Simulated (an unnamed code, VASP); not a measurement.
## Two plane-wave programs on GeMo2

```
Ge Mo
1.0
     4.34402    0.00000    0.00000
    -2.17201    3.76203    0.00000
     0.00000    0.00000    3.04848
Ge Mo
1 2
Direct
  0.00000 0.00000 0.00000
  0.33333 0.66667 0.50000
  0.66667 0.33333 0.50000
```

Change from the starting cell: species swapped into the GdB2 type (P6/mmm, No. 191).

Alike in both runs: functional PBE; k mesh 6 × 6 × 4; occupations gaussian, width 0.1 eV; no spin polarisation.

The unnamed code relaxed the structure, and its values are those at the end. VASP's run is a single point on that final structure, the one shown.

```csv
,VASP,unnamed code
version,VASP 6.6.1,unnamed code
potentials or method,"VASP PAW PBE potentials, release 64 (Ge_d, Mo_sv)","scalar-relativistic, plane waves, PAW"
plane-wave cutoff (eV),520,420
valence electrons in the cell,42,42
```

|  | VASP | unnamed code | unnamed code less VASP |
| --- | --- | --- | --- |
| gap on the k mesh at the Fermi level (eV) | none | none | - |
| pressure (GPa) | 0.4 | 0.0 | -0.42 |

A gap of «none» marks a metal or a gap that the smearing closes. The functional is the same, so the differences come from potentials, cutoffs and numerics.

The k mesh is coarse, so the values compare programs but aren't converged.

Time and hardware:

|  | unnamed code | VASP |
| --- | --- | --- |
| wall time | 21 s | not given |
| run on | 1 thread | 1 core |
| processor | Arm Neoverse V2 | Intel Xeon Platinum 8488C (Sapphire Rapids) |
| launch command | `dft run input.yaml --threads 1 --pin off --max-ram 2560MiB --backend cpu --events-out ev --progress --plain --runs-dir out` | `mpirun -np 1 vasp_std > vasp.out` |

Each run was timed once on a shared host, so it is rough. The unnamed code's time covers its whole relaxation, of 14 steps. The unnamed code was a development build. These times show the scale of the cost.
